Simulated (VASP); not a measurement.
Set up this calculation in VASP 6.6.1, as the native input.

| Quantity | Value |
| --- | --- |
| Task | single point |
| Functional | LDA |
| Potentials or basis | VASP PAW LDA potentials, release 64 (Al, N) |
| Cutoff | 600 eV |
| k mesh | 8 × 8 × 8 |
| Occupations | gaussian, width 0.01 eV |
| Spin | no spin polarisation |
| Dipole correction | no |
| Further INCAR settings | ALGO = Normal; EDIFF = 1e-06; NBANDS = 11 |

The structure of AlN lies in POSCAR:

```
AlN
1.0
    0.0000000000      2.1711430940      2.1711430940
    2.1711430940      0.0000000000      2.1711430940
    2.1711430940      2.1711430940      0.0000000000
Al N
1 1
Direct
   -0.0023029343     -0.0023029343     -0.0023029343
    0.2500000000      0.2500000000      0.2500000000
```

This cell differs from its parent crystal: atom 1 moved by [-0.01, -0.01, -0.01] A.

One way to write it, as run:

INCAR

```
PREC     = Accurate       # precision mode
ENCUT    = 600            # plane-wave cutoff, eV
EDIFF    = 1E-6           # SCF threshold, eV
ISMEAR   = 0              # smearing method
SIGMA    = 0.01           # smearing width, eV
LREAL    = False          # projectors in reciprocal space
LASPH    = True           # aspherical terms in the spheres
NELM     = 120            # most SCF steps
ALGO     = Normal         # electronic algorithm
ISIF     = 2              # what is computed and relaxed
LWAVE    = False          # write WAVECAR
LCHARG   = True           # write CHGCAR
LELF     = True           # ELF
LVHAR    = True         
NBANDS   = 11             # bands
GGA_COMPAT= False
```

KPOINTS

```
Automatic mesh
0
Gamma
  8 8 8
```

Potentials or basis: VASP PAW LDA potentials, release 64 (Al, N).

The run is started by

```console
$ cat potpaw_LDA.64/Al/POTCAR potpaw_LDA.64/N/POTCAR > POTCAR
$ mpirun -np 1 vasp_std > vasp.out
```

It gave:

* Pressure: 0.6 GPa
* Largest force: 0.253 eV/Å
* Band gap on the k mesh: 3.18 eV (least direct gap 4.34 eV)

Caveat: the cell differs from its parent crystal (atom 1 moved by [-0.01, -0.01, -0.01] A).

Run time: 18 s on 1 thread of Intel Xeon 8481C, on a shared host, peak memory 0.14 GiB.
